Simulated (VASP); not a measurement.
Ba4Er:

```xyz
5
Lattice="5.7334 0.0000 0.0000 0.0000 5.7334 0.0000 0.0000 0.0000 5.7334" Properties=species:S:1:pos:R:3 pbc="T T T"
Ba    1.4334    1.4334    1.4334
Ba    4.3001    4.3001    1.4334
Ba    1.4334    4.3001    4.3001
Ba    4.3001    1.4334    4.3001
Er    0.0000    0.0000    0.0000
```

The cell was generated, and may not be a known phase.

| Quantity | Value |
| --- | --- |
| Program | VASP 6.6.1 |
| Task | relaxation of cell and atoms |
| Functional | PBE |
| Potentials or basis | VASP PAW PBE potentials, release 64 (Ba_sv, Er_3), 4f in core |
| Cutoff | 500 eV |
| k mesh | 3 × 3 × 3 |
| Occupations | gaussian, width 0.2 eV |
| Spin | no spin polarisation |

At the start: pressure 14.4 GPa; volume 37.69 Å³/atom.

Task: How do energy, volume and symmetry change on relaxing?

Result: Over 8 steps the energy falls by 933.8 meV/atom and the volume is 58.61 Å³/atom (+55.5 %); space group P-43m (No. 215, to 0.1 Å) before and after.

Step by step:
```
step  energy change (eV)  largest force (eV/Å)  pressure (GPa)  volume (Å³)
   1              0.0000                4.7076           14.42       188.47
   2             -4.4811                0.5885            0.20       297.01
   3             -4.5164                0.5201            0.00       304.67
   4             -4.5491                0.3971           -0.35       320.38
   5             -4.5499                0.3751           -0.41       323.51
   6             -4.5941                0.3200           -0.31       316.93
   7             -4.6668                0.1241            0.07       297.76
   8             -4.6692                0.0659            0.18       293.07
```

Final structure:
```
Ba Er
1.0
     6.64239    0.00000    0.00000
     0.00000    6.64239    0.00000
     0.00000    0.00000    6.64239
Ba Er
4 1
Direct
  0.28536 0.28536 0.28536
  0.71464 0.71464 0.28536
  0.28536 0.71464 0.71464
  0.71464 0.28536 0.71464
  0.00000 0.00000 0.00000
```

Caveat: the k points lie up to 0.32 Å⁻¹ apart in the final cell, too coarse for converged energies and pressures of a metal; the volume moved by over 15 % at a fixed basis, so the end points are rough.

Time and hardware: the PBE cell relaxation behind this (5 atoms in its input) took 2.1 min on one MPI rank of AMD EPYC 9R45 (Zen 5). The command was `mpirun -np 1 vasp_std > vasp.out`. The host was shared with other jobs, which can slow a run.
